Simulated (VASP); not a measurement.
# HoO (Pm-3m) in VASP: notebook

Runs on HoO. Level: PBE. Tasks: single point, relaxation of cell and atoms.

Program: VASP 6.6.1. These are calculated values, not measurements. Logs are shortened: lines on timing, memory, paths and dates and some standing lists are left out, and cuts for length are marked.

## Step 1: The cell of the first run

It takes space group Pm-3m (No. 221, cubic). Conventional cell: a = 2.941 Å, b = 2.941 Å, c = 2.941 Å, α = 90.00°, β = 90.00°, γ = 90.00°. Within 3.4 Å of Ho (site symmetry m-3m) lie 8 O at 2.55 Å and 6 Ho at 2.94 Å. O (site symmetry m-3m) has 8 Ho at 2.55 Å and 6 O at 2.94 Å within 3.4 Å.

The cell was built from a structure type or drawn by symmetry, and may not be a known phase.

## Step 2: Single point, PBE

INCAR reads:

```
SYSTEM = HoO
PREC = Accurate
ENCUT = 600
EDIFF = 1E-6
ISMEAR = 0
SIGMA = 0.1
LREAL = .FALSE.
LASPH = .TRUE.
NELM = 200
ALGO = Normal
ISIF = 2
LWAVE = .FALSE.
LCHARG = .FALSE.
GGA = PE
NBANDS = 14
GGA_COMPAT = .FALSE.
LMAXMIX = 6
```

KPOINTS reads:

```
Automatic mesh
0
G
  18 18 18
  0 0 0
```

POSCAR reads:

```
HoO
1.0
    2.9413365675      0.0000000000      0.0000000000
    0.0000000000      2.9413365675      0.0000000000
    0.0000000000      0.0000000000      2.9413365675
Ho O
1 1
Direct
    0.5000000000      0.5000000000      0.5000000000
    0.0000000000      0.0000000000      0.0000000000
```

Potentials or basis: VASP PAW PBE potentials, release 64 (Ho_3, O), 4f in core.

On the command line:

```
$ cat potpaw_PBE.64/Ho_3/POTCAR potpaw_PBE.64/O/POTCAR > POTCAR
$ mpirun -np 1 vasp_std > vasp.out
```

OUTCAR:

```text
SYSTEM = HoO
   PREC = Accurate
   ENCUT = 600
   EDIFF = 1E-6
   ISMEAR = 0
   LREAL = .FALSE.
   LASPH = .TRUE.
   NELM = 200
   ISIF = 2
   GGA = PE

 ion  position               nearest neighbor table
   1  0.500  0.500  0.500-   2 2.55   2 2.55   2 2.55   2 2.55   2 2.55   2 2.55   2 2.55   2 2.55

   2  0.000  0.000  0.000-   1 2.55   1 2.55   1 2.55   1 2.55   1 2.55   1 2.55   1 2.55   1 2.55

  LATTYP: Found a simple cubic cell.
 ALAT       =     2.9413365675

  Lattice vectors:

 A1 = (   2.9413365675,   0.0000000000,   0.0000000000)
 A2 = (   0.0000000000,   2.9413365675,   0.0000000000)
 A3 = (   0.0000000000,   0.0000000000,   2.9413365675)

Analysis of symmetry for initial positions (statically):
=====================================================================
 Subroutine PRICEL returns:
 Original cell was already a primitive cell.

 Routine SETGRP: Setting up the symmetry group for a
 simple cubic supercell.

 Subroutine GETGRP returns: Found 48 space group operations
 (whereof 48 operations were pure point group operations)
 out of a pool of 48 trial point group operations.

The static configuration has the point symmetry O_h .

Analysis of symmetry for dynamics (positions and initial velocities):
=====================================================================
 Subroutine PRICEL returns:
 Original cell was already a primitive cell.

 Routine SETGRP: Setting up the symmetry group for a
 simple cubic supercell.

 Subroutine GETGRP returns: Found 48 space group operations
 (whereof 48 operations were pure point group operations)
 out of a pool of 48 trial point group operations.

The dynamic configuration has the point symmetry O_h .

 Subroutine INISYM returns: Found 48 space group operations
 (whereof 48 operations are pure point group operations),
 and found     1 'primitive' translations

----------------------------------------------------------------------------------------

                                     Primitive cell

  volume of cell :      25.4469

  direct lattice vectors                    reciprocal lattice vectors
     2.941336568  0.000000000  0.000000000     0.339981494  0.000000000  0.000000000
     0.000000000  2.941336568  0.000000000     0.000000000  0.339981494  0.000000000
     0.000000000  0.000000000  2.941336568     0.000000000  0.000000000  0.339981494

  length of vectors
     2.941336568  2.941336568  2.941336568     0.339981494  0.339981494  0.339981494

  position of ions in fractional coordinates (direct lattice)
     0.500000000  0.500000000  0.500000000
     0.000000000  0.000000000  0.000000000

  ion indices of the primitive-cell ions
   primitive index   ion index
[... 82 lines left out ...]
   POTIM  = 0.5000    time-step for ionic-motion
   TEBEG  =    0.0;   TEEND  =   0.0 temperature during run
   PSTRESS=    0.0 pullay stress
   NELECT =      15.0000    total number of electrons
   NUPDOWN=      -1.0000    fix difference up-down
   EMIN   =  10.00;   EMAX   =-10.00  energy-range for DOS
   EFERMI =   0.00;   METHOD = LEGACY
   ISMEAR =     0;   SIGMA  =   0.10  broadening in eV -4-tet -1-fermi 0-gaus
   EFERMI_NEDOS =   21; number of points for ismear=-14 and -15
   IALGO  =     38    algorithm
   IMIX   =      4    mixing-type and parameters
     AMIX     =   0.40;   BMIX     =  1.00
     AMIX_MAG =   1.60;   BMIX_MAG =  1.00
  volume/ion in A,a.u.               =      12.72        85.86
  Fermi-wavevector in a.u.,A,eV,Ry     =   1.372652  2.593937 25.635747  1.884174
  Thomas-Fermi vector in A             =   2.498240
   LORBIT       =      0    0 simple, 1 ext, 2 COOP (PROOUT), +10 PAW based schemes
   GGA     = PE    functional components
   LHFCALC =     F    Hartree Fock is set to
   AEXX    =    0.0000 exact exchange contribution
   IVDW    =     0    specifies the selected vdW correction
   LEPSILON=     F    determine dielectric tensor
   LRPA    =     F    only Hartree local field effects (RPA)
 non-spin polarized calculation
 Gauss-broadening in eV      SIGMA  =   0.10
  energy-cutoff  :      600.00
  volume of cell :       25.45
 maximum number of plane-waves:       876
 NGX is ok and might be reduce to    24
   NGX = 11   NGY = 11   NGZ = 11

 number of electron      14.9999992 magnetization

 Free energy of the ion-electron system (eV)
  ---------------------------------------------------
  ext. energy  EPLUGINS =         0.00000000
  ---------------------------------------------------
  free energy    TOTEN  =       -13.76144648 eV

  energy without entropy =      -13.75576563  energy(sigma->0) =      -13.75860606

 E-fermi :   7.0295     XC(G=0): -12.2235

 val. band max:        7.0280593482   @ k =   0.3333   0.3333   0.0556
 cond. band min:       7.0298506416   @ k =   0.5000   0.4444   0.1111
 fundamental gap:      0.0017912934
 Fermi energy:         7.0294603051

 k-point     1 :       0.0000    0.0000    0.0000
  band No.  band energies     occupation
      1     -16.9386      2.00000
      2     -16.9386      2.00000
      3     -16.9386      2.00000
      4     -13.4944      2.00000
      5       2.7322      2.00000
      6       2.7322      2.00000
      7       2.7322      2.00000
      8       4.8647      2.00000
      9       4.8647      2.00000
     10       7.3811      0.00000
     11      13.8474      0.00000
     12      13.8474      0.00000
     13      13.8474      0.00000
     14      24.3880      0.00000
[... 377 lines left out ...]
      1     -18.5664      2.00000
      2     -17.0285      2.00000
      3     -16.7720      2.00000
      4     -12.3379      2.00000
      5      -0.2050      2.00000
      6       1.9818      2.00000
      7       2.2063      2.00000
      8       6.1272      2.00000
      9       9.3948      0.00000
     10      10.9297      0.00000
     11      12.5122      0.00000
     12      13.2237      0.00000
     13      13.9213      0.00000
     14      18.4961      0.00000

 [... further k-points ...]
[... 5 lines left out ...]
  --------------------------------------------------------------------------------------
  -------------------------------------------------------------------------------------
  Total        0.0879206      0.0879206      0.0879206      0.0000000      0.0000000      0.0000000
  in kB        5.5356309      5.5356309      5.5356309      0.0000000      0.0000000      0.0000000
  external PRESSURE =       5.5356309 kB  Pullay stress =       0.0000000 kB

 VOLUME and BASIS-vectors are now :
 -----------------------------------------------------------------------------
  energy-cutoff  :      600.00
  volume of cell :       25.45
      direct lattice vectors                 reciprocal lattice vectors
     2.941336568  0.000000000  0.000000000     0.339981494  0.000000000  0.000000000
     0.000000000  2.941336568  0.000000000     0.000000000  0.339981494  0.000000000
     0.000000000  0.000000000  2.941336568     0.000000000  0.000000000  0.339981494

 POSITION                                       TOTAL-FORCE (eV/Angst)
 -----------------------------------------------------------------------------------
      1.47067      1.47067      1.47067         0.000000      0.000000      0.000000
      0.00000      0.00000      0.00000         0.000000      0.000000      0.000000
 -----------------------------------------------------------------------------------
    total drift:                                0.000000      0.000000     -0.000000

  FREE ENERGIE OF THE ION-ELECTRON SYSTEM (eV)
  ---------------------------------------------------
  free  energy   TOTEN  =       -13.7614464836 eV

  energy  without entropy=      -13.7557656326  energy(sigma->0) =      -13.75860606
```

stdout:

```text
POSCAR found type information on POSCAR HoO
 POSCAR found :  2 types and       2 ions
 scaLAPACK will be used
 LDA part: xc-table for (Slater+PW92), standard interpolation
 POSCAR, INCAR and KPOINTS ok, starting setup
 FFT: planning ... GRIDC
 FFT: planning ... GRID_SOFT
 FFT: planning ... GRID
 WAVECAR not read
 entering main loop
```

Wall time 32 s (1 thread of Intel Xeon Platinum 8488C (Sapphire Rapids), shared host); peak memory 0.22 GiB.

Results:

```
Free energy            : -13.7614 eV
Pressure               : 0.6 GPa
Band gap on the k mesh : zero (an odd number of electrons rules out a gap without spin polarisation)
```

Caveat: spin-orbit coupling is left out, which moves the levels of the heavy elements; the 4f electrons are frozen in the core, so they carry no moment and show no levels; an odd number of electrons without spin polarisation forces a metal; a magnetic or distorted state may lie lower; the run has no spin polarisation.

## Step 3: Single point, PBE

INCAR reads:

```
ALGO = Normal
EDIFF = 1E-6
ENCUT = 600
GGA = PE
GGA_COMPAT = False
ISIF = 2
ISMEAR = 0
LASPH = True
LCHARG = False
LMAXMIX = 6
LREAL = False
LWAVE = False
NBANDS = 14
NELM = 200
PREC = Accurate
SIGMA = 0.1
```

KPOINTS reads:

```
Automatic mesh
0
Gamma
  18 18 18
  0.5 0.5 0.5
```

POSCAR is that of step 2.

Potentials or basis: VASP PAW PBE potentials, release 64 (Ho_3, O), 4f in core.

On the command line:

```
$ cat potpaw_PBE.64/Ho_3/POTCAR potpaw_PBE.64/O/POTCAR > POTCAR
$ mpirun -np 1 vasp_std > vasp.out
```

Run time: 24 s. Hardware: 1 thread of Intel Xeon Platinum 8488C (Sapphire Rapids), shared host; peak memory 0.2 GiB.

Results (log left out):

```
Free energy            : -13.7604 eV
Pressure               : 0.6 GPa
Band gap on the k mesh : zero (an odd number of electrons rules out a gap without spin polarisation)
```

Levels at points of the mesh, in eV from the Fermi level:
| k point | band 4 | band 5 | band 6 | band 7 | band 8 | band 9 | band 10 | band 11 |
| --- | --- | --- | --- | --- | --- | --- | --- | --- |
| (0.03, 0.03, 0.03) | -20.48 | -4.41 | -4.35 | -4.35 | -2.08 | -2.08 | 0.48 | 6.76 |

Caveat: spin-orbit coupling is left out, which moves the levels of the heavy elements; the 4f electrons are frozen in the core, so they carry no moment and show no levels; an odd number of electrons without spin polarisation forces a metal; a magnetic or distorted state may lie lower; the run has no spin polarisation. With open d or f shells a metallic result of PBE can be an artefact of self-interaction; +U or a hybrid may open a gap.

## Step 4: Relaxation of cell and atoms, PBE

This run uses another cell than the first one, of 12.76 Å³/atom.

INCAR reads:

```
PREC     = Accurate       # precision mode
ENCUT    = 600            # plane-wave cutoff, eV
EDIFF    = 1E-7           # SCF threshold, eV
ISMEAR   = 0              # smearing method
SIGMA    = 0.1            # smearing width, eV
LREAL    = False          # projectors in reciprocal space
LASPH    = True           # aspherical terms in the spheres
NELM     = 200            # most SCF steps
ALGO     = Normal         # electronic algorithm
ISIF     = 3              # what is computed and relaxed
LWAVE    = False          # write WAVECAR
LCHARG   = False          # write CHGCAR
GGA      = PE             # functional
IBRION   = 2              # ionic algorithm
NSW      = 100            # ionic steps
EDIFFG   = -0.01          # ionic threshold
GGA_COMPAT= False        
NELMIN   = 4            
LMAXMIX  = 6              # l up to which the mixer works
```

KPOINTS reads:

```
Automatic mesh
0
Gamma
  18 18 18
```

POSCAR reads:

```
HoO
1.0
    2.9438553437      0.0000000000      0.0000000000
    0.0000000000      2.9438553437      0.0000000000
    0.0000000000      0.0000000000      2.9438553437
Ho O
1 1
Direct
    0.5000000000      0.5000000000      0.5000000000
    0.0000000000      0.0000000000      0.0000000000
```

Potentials or basis: VASP PAW PBE potentials, release 64 (Ho_3, O), 4f in core.

On the command line:

```
$ cat potpaw_PBE.64/Ho_3/POTCAR potpaw_PBE.64/O/POTCAR > POTCAR
$ mpirun -np 1 vasp_std > vasp.out
```

OUTCAR:

```text
PREC = Accurate
   ENCUT = 600
   EDIFF = 1E-7
   ISMEAR = 0
   LREAL = False
   LASPH = True
   NELM = 200
   ISIF = 3
   GGA = PE
   IBRION = 2
   NSW = 100
   EDIFFG = -0.01
   NELMIN = 4

 ion  position               nearest neighbor table
   1  0.500  0.500  0.500-   2 2.55   2 2.55   2 2.55   2 2.55   2 2.55   2 2.55   2 2.55   2 2.55

   2  0.000  0.000  0.000-   1 2.55   1 2.55   1 2.55   1 2.55   1 2.55   1 2.55   1 2.55   1 2.55

  LATTYP: Found a simple cubic cell.
 ALAT       =     2.9438553437

  Lattice vectors:

[... 517 lines left out ...]
      7       2.1941      2.00000
      8       6.1098      2.00000
      9       9.3645      0.00000
     10      10.8888      0.00000
     11      12.4778      0.00000

 [... further k-points ...]
[... 5 lines left out ...]
  --------------------------------------------------------------------------------------
  -------------------------------------------------------------------------------------
  Total        0.0158312      0.0158312      0.0158312      0.0000000      0.0000000     -0.0000000
  in kB        0.9942016      0.9942016      0.9942016      0.0000000      0.0000000     -0.0000000
  external PRESSURE =       0.9942016 kB  Pullay stress =       0.0000000 kB

 VOLUME and BASIS-vectors are now :
 -----------------------------------------------------------------------------
  energy-cutoff  :      600.00
  volume of cell :       25.51
      direct lattice vectors                 reciprocal lattice vectors
     2.943855344  0.000000000  0.000000000     0.339690604  0.000000000  0.000000000
     0.000000000  2.943855344  0.000000000     0.000000000  0.339690604  0.000000000
     0.000000000  0.000000000  2.943855344     0.000000000  0.000000000  0.339690604

 POSITION                                       TOTAL-FORCE (eV/Angst)
 -----------------------------------------------------------------------------------
      1.47193      1.47193      1.47193         0.000000      0.000000      0.000000
      0.00000      0.00000      0.00000         0.000000      0.000000      0.000000
 -----------------------------------------------------------------------------------
    total drift:                                0.000000      0.000000     -0.000000

  FREE ENERGIE OF THE ION-ELECTRON SYSTEM (eV)
  ---------------------------------------------------
  free  energy   TOTEN  =       -13.7616828087 eV

  energy  without entropy=      -13.7559923742  energy(sigma->0) =      -13.75883759

 reached required accuracy - stopping structural energy minimisation
```

CONTCAR:

```text
HoO
   1.00000000000000
     2.9438553437000001    0.0000000000000000    0.0000000000000000
     0.0000000000000000    2.9438553437000001    0.0000000000000000
     0.0000000000000000    0.0000000000000000    2.9438553437000001
  Ho              O
     1     1
Direct
     0.5000000000000000    0.5000000000000000    0.5000000000000000
     0.0000000000000000    0.0000000000000000    0.0000000000000000

  0.00000000E+00  0.00000000E+00  0.00000000E+00
  0.00000000E+00  0.00000000E+00  0.00000000E+00
```

Run time: 27 s. Hardware: 1 thread of Intel Xeon Platinum 8488C (Sapphire Rapids), shared host; peak memory 0.21 GiB.

Results:

- Free energy: -13.7617 eV
- Pressure after relaxing: 0.1 GPa
- Band gap on the k mesh: zero (an odd number of electrons rules out a gap without spin polarisation)

Final structure:
```xyz
2
Lattice="2.9439 0.0000 0.0000 0.0000 2.9439 0.0000 0.0000 0.0000 2.9439" Properties=species:S:1:pos:R:3 pbc="T T T"
Ho    1.4719    1.4719    1.4719
O     0.0000    0.0000    0.0000
```

Levels at points of the mesh, in eV from the Fermi level:
| k point | band 5 | band 6 | band 7 | band 8 | band 9 | band 10 |
| --- | --- | --- | --- | --- | --- | --- |
| (0.00, 0.00, 0.00) | -4.29 | -4.29 | -4.29 | -2.16 | -2.16 | 0.33 |
| (0.50, 0.00, 0.00) | -8.11 | -5.07 | -5.07 | -0.93 | 3.42 | 5.64 |
| (0.50, 0.50, 0.00) | -5.75 | -5.75 | -4.17 | -0.78 | 0.49 | 3.38 |
| (0.50, 0.50, 0.50) | -7.85 | -7.85 | -7.85 | 4.78 | 4.78 | 4.78 |

Caveat: the relaxation stopped at its first step, so nothing moved; spin-orbit coupling is left out, which moves the levels of the heavy elements; the 4f electrons are frozen in the core, so they carry no moment and show no levels; an odd number of electrons without spin polarisation forces a metal; a magnetic or distorted state may lie lower; the run has no spin polarisation. With open d or f shells a metallic result of PBE can be an artefact of self-interaction; +U or a hybrid may open a gap.

## Step 5: Summary

```tsv
task	cell	k mesh	gap on the mesh (eV)	pressure (GPa)
single point	a = 2.941 Å, 2 atoms	18 × 18 × 18	none	0.6
single point	a = 2.941 Å, 2 atoms	18 × 18 × 18, shifted	none	0.6
relaxation of cell and atoms	relaxed from a = 2.944 Å, 2 atoms	18 × 18 × 18	none	0.1
```

Alike in all rows: level PBE; potentials or basis VASP PAW PBE potentials, release 64 (Ho_3, O), 4f in core; no spin polarisation; cutoff (eV) 600; smearing gaussian 0.1 eV.

Caveats: spin-orbit coupling is left out, which moves the levels of the heavy elements; the 4f electrons are frozen in the core, so they carry no moment and show no levels; an odd number of electrons without spin polarisation forces a metal; a magnetic or distorted state may lie lower; the run has no spin polarisation; the relaxation stopped at its first step, so nothing moved (at least some runs).

Absolute energies hang on the potentials; compare differences alone.
